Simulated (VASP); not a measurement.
Set up this calculation in VASP 6.6.1, as the native input.

| Property | Result |
| --- | --- |
| Task | single point |
| Functional | PBE |
| Potentials or basis | VASP PAW PBE potentials, release 64 (K_sv, H) |
| Cutoff | 520 eV |
| k mesh | 2 × 2 × 2 |
| Occupations | fermi-dirac, width 0.15 eV |
| Spin | no spin polarisation |
| Dipole correction | no |
| Further INCAR settings | LREAL = Auto; ALGO = Normal; EDIFF = 1e-06; NBANDS = 86 |

The structure of K16H (a cell with a defect) lies in POSCAR:

```
K16H
1.0
   10.4600000000      0.0000000000      0.0000000000
    0.0000000000     10.4600000000      0.0000000000
    0.0000000000      0.0000000000     10.4600000000
K H
16 1
Direct
    0.0000651052     -0.0064478967      0.0059312620
    0.5000703633     -0.0122301147      0.0016257170
    0.0000677820      0.5035245698     -0.0112115679
   -0.0000020076      0.0411622371      0.5137423518
    0.2536361377      0.2566992352      0.2327908222
    0.5000633843      0.5148314532     -0.0085209369
    0.5000434034      0.0080353728      0.4904861377
    0.7464967495      0.2567086042      0.2327879541
   -0.0000012428      0.4675350860      0.5197892925
    0.2373303059      0.7452105163      0.2641854685
    0.2387875717      0.2465274379      0.7538522945
    0.5000363289      0.4940717973      0.5012601338
    0.7627785851      0.7452045889      0.2641837476
    0.7614620459      0.2465381453      0.7537256214
    0.2458199809      0.7566779159      0.7376988528
    0.7542985660      0.7566749522      0.7376924474
    0.0000886233      0.2549739006      0.6623747610
```

One way to write it, as run:

INCAR

```
SYSTEM = K16H
  PREC = Accurate
  ENCUT = 520
  EDIFF = 1E-6
  ISMEAR = -1
  SIGMA = 0.15
  LREAL = Auto
  LASPH = .TRUE.
  NELM = 80
  ALGO = Normal
  ISIF = 2
  LWAVE = .FALSE.
  LCHARG = .FALSE.
  GGA = PE
  NBANDS = 86
```

KPOINTS

```
Automatic mesh
0
G
  2 2 2
  0 0 0
```

Potentials or basis: VASP PAW PBE potentials, release 64 (K_sv, H).

Command:

```console
$ cat potpaw_PBE.64/K_sv/POTCAR potpaw_PBE.64/H/POTCAR > POTCAR
$ mpirun -np 1 vasp_std > vasp.out
```

Results of the run:

```
Pressure               : 0.1 GPa
Largest force          : 0.033 eV/Å
Band gap on the k mesh : zero (an odd number of electrons rules out a gap without spin polarisation)
```

Run time: 13 min on 1 thread of Intel(R) Xeon(R) Platinum 8488C (Sapphire Rapids), with other jobs on the host, peak memory 1.2 GiB.
